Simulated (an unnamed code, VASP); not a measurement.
**BAs: VASP beside the unnamed code**

File INCAR:

```
SYSTEM = BAs
ALGO = Normal
DIPOL = 0.5 0.5 0.653
EDIFF = 1E-6
ENCUT = 420
GGA = PS
GGA_COMPAT = .False.
IDIPOL = 3
ISIF = 2
ISMEAR = 0
IVDW = 13
LASPH = .True.
LCHARG = .False.
LDIPOL = .True.
LREAL = .False.
LWAVE = .False.
NBANDS = 11
NELM = 120
NELMDL = -8
PREC = Accurate
SIGMA = 0.04
```

KPOINTS

```
k-points
0
Gamma
  12 12 1
  0 0 0
```

File POSCAR:

```
BAs
1.0
    3.2499137786      0.0000000000      0.0000000000
   -1.6249568893      2.8145078924      0.0000000000
    0.0000000000      0.0000000000     21.5600000000
B As
1 1
Direct
    0.3333333333      0.6666666667      0.6546547188
    0.0000000000      0.0000000000      0.6506252664
```

Input for the unnamed code:

```yaml
crystal:
  lattice:
    - [3.2499137786, 0.0, 0.0]
    - [-1.6249568893, 2.8145078924, 0.0]
    - [0.0, 0.0, 21.56]
  atoms:
    - { symbol: B, position: [0.3333333333, 0.6666666667, 0.6546547188] }
    - { symbol: As, position: [0.0, 0.0, 0.6506252664] }
basis:
  ecutwfc: 420
kpoints:
  mp_grid: { grid: [12, 12, 1] }
hamiltonian:
  xc: pbesol
  dispersion: d4
  pseudopotentials: { kind: paw, paw: { folder: soft_1 } }
scf:
  occupations: { method: gaussian, width: 0.04 }
  n_extra_bands: 6
  max_iter: 160
output:
  forces: true
  eigenvalues: true
  write_density: true
  write_potential: true
  elf: true
  volumetric_format: npy
efield:
  axis: 3
  dipole_correction: true
```

Alike in both runs: task single point; functional PBEsol; dispersion D4; k mesh 12 × 12 × 1; occupations gaussian, width 0.04 eV; no spin polarisation.

|  | VASP | unnamed code |
| --- | --- | --- |
| version | VASP 6.6.1 | unnamed code |
| potentials or method | VASP PAW PBE potentials, release 64 (B, As), cutoff 420 eV | scalar-relativistic, plane waves, PAW |
| valence electrons in the cell | 8 | 18 |

```csv
,VASP,unnamed code,unnamed code less VASP
gap on the k mesh at the Fermi level (eV),0.67,0.68,+0.017
least direct gap on the mesh (eV),0.67,0.68,+0.017
rms of the force components (eV/Å),0.035,0.042,+0.0065
```

VASP's potentials were made for PBE, not for PBEsol, and the unnamed code warns of the same on its side. Atom by atom the forces differ by 0.007 eV/Å (rms over components). VASP's potentials hold 8 valence electrons a cell and the unnamed code's 18, so a difference there can come from the potentials and not from the codes. The unnamed code's warnings: xc potential rough in thin density.

Cost of the runs:

|  | VASP | unnamed code |
| --- | --- | --- |
| wall time | not given | 4.3 s |
| run on | 1 core | 2 threads |
| processor | AMD EPYC 7R13 (Zen 3) | Arm Neoverse V2 |
| launch command | `mpirun -np 1 vasp_std > vasp.out` | `dft run input.yaml --threads 2 --pin off --max-ram 5120MiB --backend cpu --events-out ev --progress --plain --runs-dir out` |

Each run was timed once on a shared host, so it is rough. A time includes anything else that the run computed. The unnamed code was a development build. These times show the scale of the cost.
